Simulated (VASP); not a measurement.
# InGa3P4 (P-4m2) in VASP: a series of runs

InGa3P4 is run at these levels: r2SCAN, PBE; tasks: single point, relaxation of cell and atoms.

Program: VASP 6.6.1. These are calculated values, not measurements. Logs are shortened: lines on timing, memory, paths and dates and some standing lists are left out, and cuts for length are marked.

## (1) The cell of the first run

Symmetry: P-4m2, No. 115, tetragonal system. Conventional cell: a = 3.927 Å, b = 3.927 Å, c = 11.177 Å, α = 90.00°, β = 90.00°, γ = 90.00°. Within 3.1 Å of Ga (site symmetry 2mm) lie 4 P at 2.37 to 2.38 Å. Ga (site symmetry -4m2) has 4 P at 2.38 Å within 3.1 Å. Within 3.1 Å of P (site symmetry 2mm) lie 4 Ga at 2.38 Å. Within 3.1 Å of P (site symmetry 2mm) lie 2 Ga at 2.37 Å and 2 In at 2.52 Å. In (site symmetry -4m2) has 4 P at 2.52 Å within 3.3 Å.

## (2) Single point, r2SCAN

POSCAR

```
InGa3P4
1.0
    3.9272950548      0.0000000000      0.0000000000
    0.0000000000      3.9272950548      0.0000000000
    0.0000000000      0.0000000000     11.1772445164
Ga P In
3 4 1
Direct
    0.0000000000      0.0000000000      0.7599994376
    0.5000000000      0.5000000000      0.0000000000
    0.0000000000      0.0000000000      0.2400005624
    0.0000000000      0.5000000000      0.8800760305
    0.5000000000      0.0000000000      0.1199239695
    0.0000000000      0.5000000000      0.3587159702
    0.5000000000      0.0000000000      0.6412840298
    0.5000000000      0.5000000000      0.5000000000
```

INCAR.step1

```
ALGO = Normal ; EDIFF = 1E-4
ENCUT = 520 ; GGA = PE
ISMEAR = 0 ; LASPH = True
LCHARG = False ; LREAL = False
LWAVE = True ; NBANDS = 46
NELM = 60 ; PREC = Accurate
SIGMA = 0.01
```

INCAR.step2

```
ALGO = Normal ; EDIFF = 1E-6
ENCUT = 520 ; ISIF = 2
ISMEAR = 0 ; ISTART = 1
LASPH = True ; LCHARG = False
LMIXTAU = True ; LREAL = False
LWAVE = False ; METAGGA = R2SCAN
NBANDS = 46 ; NELM = 60
PREC = Accurate ; SIGMA = 0.01
```

KPOINTS

```
k-points
0
Gamma
  6 6 2
```

Potentials or basis: VASP PAW PBE potentials, release 64 (Ga_d, P, In_d).

Command:

```bash
$ cat potpaw_PBE.64/Ga_d/POTCAR potpaw_PBE.64/P/POTCAR potpaw_PBE.64/In_d/POTCAR > POTCAR
$ cp INCAR.step1 INCAR
$ mpirun -np 1 vasp_std > vasp.out
$ cp INCAR.step2 INCAR
$ mpirun -np 1 vasp_std > vasp.out
```

OUTCAR:

```text
EDIFF = 1E-6
   ENCUT = 520
   ISIF = 2
   ISMEAR = 0
   ISTART = 1
   LASPH = True
   LREAL = False
   METAGGA = R2SCAN
   NELM = 60
   PREC = Accurate

 ion  position               nearest neighbor table
   1  0.000  0.000  0.760-   7 2.37   7 2.37   4 2.38   4 2.38
   2  0.500  0.500  0.000-   4 2.38   5 2.38   5 2.38   4 2.38
   3  0.000  0.000  0.240-   6 2.37   6 2.37   5 2.38   5 2.38
   4  0.000  0.500  0.880-   2 2.38   2 2.38   1 2.38   1 2.38
   5  0.500  0.000  0.120-   2 2.38   2 2.38   3 2.38   3 2.38
   6  0.000  0.500  0.359-   3 2.37   3 2.37   8 2.52   8 2.52
   7  0.500  0.000  0.641-   1 2.37   1 2.37   8 2.52   8 2.52
   8  0.500  0.500  0.500-   6 2.52   7 2.52   7 2.52   6 2.52

  LATTYP: Found a simple tetragonal cell.
 ALAT       =     3.9272950548
 C/A-ratio  =     2.8460414510

  Lattice vectors:

 A1 = (   3.9272950548,   0.0000000000,   0.0000000000)
 A2 = (   0.0000000000,   3.9272950548,   0.0000000000)
 A3 = (   0.0000000000,   0.0000000000,  11.1772445164)

Analysis of symmetry for initial positions (statically):
=====================================================================
 Subroutine PRICEL returns:
 Original cell was already a primitive cell.

 Routine SETGRP: Setting up the symmetry group for a
 simple tetragonal supercell.

 Subroutine GETGRP returns: Found  8 space group operations
 (whereof  8 operations were pure point group operations)
 out of a pool of 16 trial point group operations.

The static configuration has the point symmetry D_2d.

Analysis of symmetry for dynamics (positions and initial velocities):
=====================================================================
 Subroutine PRICEL returns:
 Original cell was already a primitive cell.

 Routine SETGRP: Setting up the symmetry group for a
 simple tetragonal supercell.

 Subroutine GETGRP returns: Found  8 space group operations
 (whereof  8 operations were pure point group operations)
 out of a pool of 16 trial point group operations.

The dynamic configuration has the point symmetry D_2d.

 Subroutine INISYM returns: Found  8 space group operations
 (whereof  8 operations are pure point group operations),
 and found     1 'primitive' translations

[... 101 lines left out ...]
   EDIFF  = 0.1E-05   stopping-criterion for ELM
   LREAL  =      F    real-space projection
   EDIFFG = 0.1E-04   stopping-criterion for IOM
   NSW    =      0    number of steps for IOM
   IBRION =     -1    ionic relax: 0-MD 1-quasi-New 2-CG
   NFREE  =      0    steps in history (QN), initial steepest desc. (CG)
   ISIF   =      2    stress and relaxation
   ISYM   =      2    0-nonsym 1-usesym 2-fastsym
   POTIM  = 0.5000    time-step for ionic-motion
   TEBEG  =    0.0;   TEEND  =   0.0 temperature during run
   PSTRESS=    0.0 pullay stress
   NELECT =      72.0000    total number of electrons
   NUPDOWN=      -1.0000    fix difference up-down
   EMIN   =  10.00;   EMAX   =-10.00  energy-range for DOS
   EFERMI =   0.00;   METHOD = LEGACY
   ISMEAR =     0;   SIGMA  =   0.01  broadening in eV -4-tet -1-fermi 0-gaus
   EFERMI_NEDOS =   21; number of points for ismear=-14 and -15
   IALGO  =     38    algorithm
   IMIX   =      4    mixing-type and parameters
     AMIX     =   0.40;   BMIX     =  1.00
     AMIX_MAG =   1.60;   BMIX_MAG =  1.00
  volume/ion in A,a.u.               =      21.55       145.42
  Fermi-wavevector in a.u.,A,eV,Ry     =   1.223710  2.312476 20.374253  1.497465
  Thomas-Fermi vector in A             =   2.358811
   LORBIT       =      0    0 simple, 1 ext, 2 COOP (PROOUT), +10 PAW based schemes
   METAGGA = R2SCAN    functional components
   LHFCALC =     F    Hartree Fock is set to
   AEXX    =    0.0000 exact exchange contribution
   IVDW    =     0    specifies the selected vdW correction
   LEPSILON=     F    determine dielectric tensor
   LRPA    =     F    only Hartree local field effects (RPA)
 non-spin polarized calculation
 Gauss-broadening in eV      SIGMA  =   0.01
  energy-cutoff  :      520.00
  volume of cell :      172.39
 maximum number of plane-waves:      4681
 NGX is ok and might be reduce to    30
   NGX = 15   NGY = 15   NGZ = 41

 number of electron      71.9999986 magnetization

 Free energy of the ion-electron system (eV)
  ---------------------------------------------------
  ext. energy  EPLUGINS =         0.00000000
  ---------------------------------------------------
  free energy    TOTEN  =       -96.51078072 eV

  energy without entropy =      -96.51078072  energy(sigma->0) =      -96.51078072

 E-fermi :   4.7165     XC(G=0): -10.3449

 val. band max:        4.6506082628   @ k =   0.0000   0.0000   0.0000
 cond. band min:       6.3803471242   @ k =   0.5000   0.0000   0.0000
 fundamental gap:      1.7297388615
 Fermi energy:         4.7165207194

 k-point     1 :       0.0000    0.0000    0.0000
  band No.  band energies     occupation
      1     -10.5114      2.00000
      2     -10.4779      2.00000
      3     -10.4217      2.00000
      4     -10.3985      2.00000
      5     -10.3985      2.00000
      6     -10.3810      2.00000
[... 969 lines left out ...]
     45      13.1294      0.00000
     46      13.1383      0.00000

------------------------ aborting loop because EDIFF is reached ----------------------------------------

  FORCE on cell =-STRESS in cart. coord.  units (eV):
  Direction    XX          YY          ZZ          XY          YZ          ZX
  --------------------------------------------------------------------------------------
  -------------------------------------------------------------------------------------
  Total       -0.1683233     -0.1683233     -0.1739941      0.0000000      0.0000000     -0.0000000
  in kB       -1.5643469     -1.5643469     -1.6170491      0.0000000      0.0000000     -0.0000000
  external PRESSURE =      -1.5819143 kB  Pullay stress =       0.0000000 kB

 VOLUME and BASIS-vectors are now :
 -----------------------------------------------------------------------------
  energy-cutoff  :      520.00
  volume of cell :      172.39
      direct lattice vectors                 reciprocal lattice vectors
     3.927295055  0.000000000  0.000000000     0.254628182  0.000000000  0.000000000
     0.000000000  3.927295055  0.000000000     0.000000000  0.254628182  0.000000000
     0.000000000  0.000000000 11.177244516     0.000000000  0.000000000  0.089467489

 POSITION                                       TOTAL-FORCE (eV/Angst)
 -----------------------------------------------------------------------------------
      0.00000      0.00000      8.49470        -0.000000     -0.000000      0.012781
      1.96365      1.96365      0.00000        -0.000000      0.000000     -0.000000
      0.00000      0.00000      2.68254         0.000000     -0.000000     -0.012781
      0.00000      1.96365      9.83682         0.000000     -0.000000      0.001801
      1.96365      0.00000      1.34042        -0.000000      0.000000     -0.001801
      0.00000      1.96365      4.00946         0.000000     -0.000000      0.012210
      1.96365      0.00000      7.16779        -0.000000     -0.000000     -0.012210
      1.96365      1.96365      5.58862        -0.000000      0.000000     -0.000000
 -----------------------------------------------------------------------------------
    total drift:                                0.000000      0.000000      0.000000

  FREE ENERGIE OF THE ION-ELECTRON SYSTEM (eV)
  ---------------------------------------------------
  free  energy   TOTEN  =       -96.5107807213 eV

  energy  without entropy=      -96.5107807213  energy(sigma->0) =      -96.51078072
```

OSZICAR.step1:

```text
N       E                     dE             d eps       ncg     rms          rms(c)
DAV:   1     0.677629624437E+03    0.67763E+03   -0.32702E+04  1942   0.219E+03
DAV:   2     0.776670292419E+02   -0.59996E+03   -0.57770E+03  1920   0.591E+02
DAV:   3    -0.294526785279E+02   -0.10712E+03   -0.10389E+03  2088   0.194E+02
DAV:   4    -0.366548956085E+02   -0.72022E+01   -0.71582E+01  2422   0.489E+01
DAV:   5    -0.368332671096E+02   -0.17837E+00   -0.17816E+00  2618   0.840E+00    0.972E+00
DAV:   6    -0.356802612185E+02    0.11530E+01   -0.22310E+00  2718   0.156E+01    0.577E+00
DAV:   7    -0.355950491585E+02    0.85212E-01   -0.11816E+00  2608   0.488E+00    0.191E+00
DAV:   8    -0.355890792995E+02    0.59699E-02   -0.20542E-01  2520   0.455E+00    0.810E-01
DAV:   9    -0.355892100204E+02   -0.13072E-03   -0.22242E-02  2578   0.291E+00    0.341E-01
DAV:  10    -0.355899575832E+02   -0.74756E-03   -0.43970E-03  2366   0.982E-01    0.185E-01
DAV:  11    -0.355901696061E+02   -0.21202E-03   -0.14666E-03  2278   0.369E-01    0.875E-02
DAV:  12    -0.355901478666E+02    0.21739E-04   -0.19212E-04  1554   0.194E-01
   1 F= -.35590148E+02 E0= -.35590148E+02  d E =-.197706E-45
```

Run time: 8.1 min. Hardware: 1 thread of Intel Xeon Platinum 8488C (Sapphire Rapids), shared host; peak memory 0.37 GiB.

Results:

```
Free energy            : -96.5108 eV
Pressure               : -0.2 GPa
Largest force          : 0.013 eV/Å
Band gap on the k mesh : 1.73 eV (least direct gap 1.76 eV)
```

Forces on the atoms (eV/Å):
```
Ga   0.000  0.000  0.013
Ga   0.000  0.000  0.000
Ga   0.000  0.000 -0.013
P    0.000  0.000  0.002
P    0.000  0.000 -0.002
P    0.000  0.000  0.012
P    0.000  0.000 -0.012
In   0.000  0.000  0.000
```

Levels at points of the mesh, in eV from the valence-band top:
| k point | band 34 | band 35 | band 36 | band 37 | band 38 | band 39 |
| --- | --- | --- | --- | --- | --- | --- |
| (0.00, 0.00, 0.00) | -0.12 | 0.00 | 0.00 | 1.76 | 1.82 | 1.97 |
| (0.50, 0.00, 0.00) | -1.19 | -1.17 | -0.64 | 1.73 | 1.94 | 3.12 |
| (0.50, 0.50, 0.00) | -2.73 | -2.73 | -2.61 | 1.88 | 1.88 | 2.06 |
| (0.00, 0.00, 0.50) | -0.82 | -0.45 | -0.45 | 1.82 | 1.85 | 2.56 |
| (0.50, 0.00, 0.50) | -1.41 | -1.38 | -0.64 | 2.61 | 2.65 | 2.74 |
| (0.50, 0.50, 0.50) | -3.04 | -3.04 | -3.04 | 2.89 | 2.89 | 3.04 |

Caveat: the PAW data sets were made with another functional, which shifts forces and pressure a little; spin-orbit coupling is left out, which moves the levels of the heavy elements.

(Continued in part 2 of 2.)
